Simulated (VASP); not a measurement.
Write the native input for VASP 6.6.1 that does the following.

```
Task                   : single point
Functional             : r2SCAN
Potentials or basis    : VASP PAW PBE potentials, release 64 (Si, Mo_sv)
Cutoff                 : 520 eV
k mesh                 : 9 × 9 × 6
Occupations            : gaussian, width 0.05 eV
Spin                   : no spin polarisation
Dipole correction      : no
Further INCAR settings : ALGO = Normal; EDIFF = 1e-07; NBANDS = 43
```

The system is Si2Mo.

```
Si Mo
1.0
     4.58547    0.00000    0.00000
    -2.29274    3.97113    0.00000
     0.00000    0.00000    6.57976
Si Mo
6 3
Direct
  0.16387 0.83613 0.83333
  0.32775 0.16387 0.16667
  0.83613 0.67225 0.50000
  0.83613 0.16387 0.83333
  0.67225 0.83613 0.16667
  0.16387 0.32775 0.50000
  0.50000 0.00000 0.50000
  0.00000 0.50000 0.16667
  0.50000 0.50000 0.83333
```

The input as run:

POSCAR

```
Si2Mo
1.0
    4.5854715599      0.0000000000      0.0000000000
   -2.2927357800      3.9711348592      0.0000000000
    0.0000000000      0.0000000000      6.5797601000
Si Mo
6 3
Direct
    0.1638729800      0.8361270200      0.8333333300
    0.3277459600      0.1638729800      0.1666666700
    0.8361270200      0.6722540400      0.5000000000
    0.8361270200      0.1638729800      0.8333333300
    0.6722540400      0.8361270200      0.1666666700
    0.1638729800      0.3277459600      0.5000000000
    0.5000000000      0.0000000000      0.5000000000
    0.0000000000      0.5000000000      0.1666666700
    0.5000000000      0.5000000000      0.8333333300
```

INCAR.step1

```
SYSTEM = Si2Mo
  PREC = Accurate
  ENCUT = 520
  ISMEAR = 0
  SIGMA = 0.05
  LREAL = .False.
  LASPH = .True.
  NELM = 80
  NBANDS = 43
  GGA = PE
  ALGO = Normal
  EDIFF = 1E-4
  LWAVE = .True.
  LCHARG = .False.
```

INCAR.step2

```
SYSTEM = Si2Mo
  PREC = Accurate
  ENCUT = 520
  EDIFF = 1E-7
  ISMEAR = 0
  SIGMA = 0.05
  LREAL = .False.
  LASPH = .True.
  NELM = 80
  ALGO = Normal
  ISIF = 2
  LWAVE = .False.
  LCHARG = .True.
  METAGGA = R2SCAN
  LMIXTAU = .True.
  LELF = .True.
  LVHAR = .True.
  NBANDS = 43
  ISTART = 1
```

KPOINTS

```
regular mesh
0
Gamma
  9 9 6
  0 0 0
```

Potentials or basis: VASP PAW PBE potentials, release 64 (Si, Mo_sv).

Command:

```sh
$ cat potpaw_PBE.64/Si/POTCAR potpaw_PBE.64/Mo_sv/POTCAR > POTCAR
$ cp INCAR.step1 INCAR
$ mpirun -np 1 vasp_std > vasp.out
$ cp INCAR.step2 INCAR
$ mpirun -np 1 vasp_std > vasp.out
```

It gave:

* Pressure: 0.2 GPa
* Largest force: 0.009 eV/Å
* Band gap on the k mesh: 0.28 eV (least direct gap 0.74 eV)

Caveat: the PAW data sets were made with another functional, which shifts forces and pressure a little.

It took 11 min on 1 thread of Intel(R) Xeon(R) Platinum 8488C (Sapphire Rapids), with other jobs on the host, peak memory 0.37 GiB.
